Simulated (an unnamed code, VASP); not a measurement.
## One calculation of TePb, two programs

```xyz
2
Lattice="0.0000 3.2310 3.2310 3.2310 0.0000 3.2310 3.2310 3.2310 0.0000" Properties=species:S:1:pos:R:3 pbc="T T T"
Te    3.2310    3.2310    3.2310
Pb    0.0000    0.0000    0.0000
```

Alike in both runs: task relaxation of cell and atoms; functional PBEsol; k mesh 14 × 14 × 14; occupations fermi-dirac, width 0.1 eV; no spin polarisation.

```csv
,VASP,unnamed code
version,VASP 6.6.1,unnamed code
potentials or method,"VASP PAW PBE potentials, release 64 (Te, Pb_d)","PAW with the unnamed code's default frozen-core files, scalar-relativistic"
plane-wave cutoff (eV),600,420
valence electrons in the cell,20,30
```

|  | VASP | unnamed code | unnamed code less VASP |
| --- | --- | --- | --- |
| relaxed volume (Å³/atom) | 33.43 | 33.43 | -0.006 |
| relaxed length of the cell vector where the two differ most in proportion (Å) | 4.556 | 4.556 | -0.0003 |

VASP's potentials were made for PBE, not for PBEsol. VASP's potentials hold 20 valence electrons a cell and the unnamed code's 30, so a difference there can come from the potentials and not from the codes.

Spin-orbit coupling is off throughout.

Run times:

|  | VASP | unnamed code |
| --- | --- | --- |
| wall time | not given | 18 s |
| run on | 1 core | 1 thread |
| processor | Intel Xeon 6975P-C (Granite Rapids) | Intel Xeon Platinum 8488C (Sapphire Rapids) |
| launch command | `mpirun -np 1 vasp_std > vasp.out` | `dft run input.yaml --threads 1 --pin off --max-ram 3072MiB --backend cpu --events-out ev --progress --plain --runs-dir out` |

Each time is that of a single run on a shared host, so it is rough. The unnamed code's time covers its whole relaxation, of 4 steps. The unnamed code was a development build. These times show the scale of the cost.
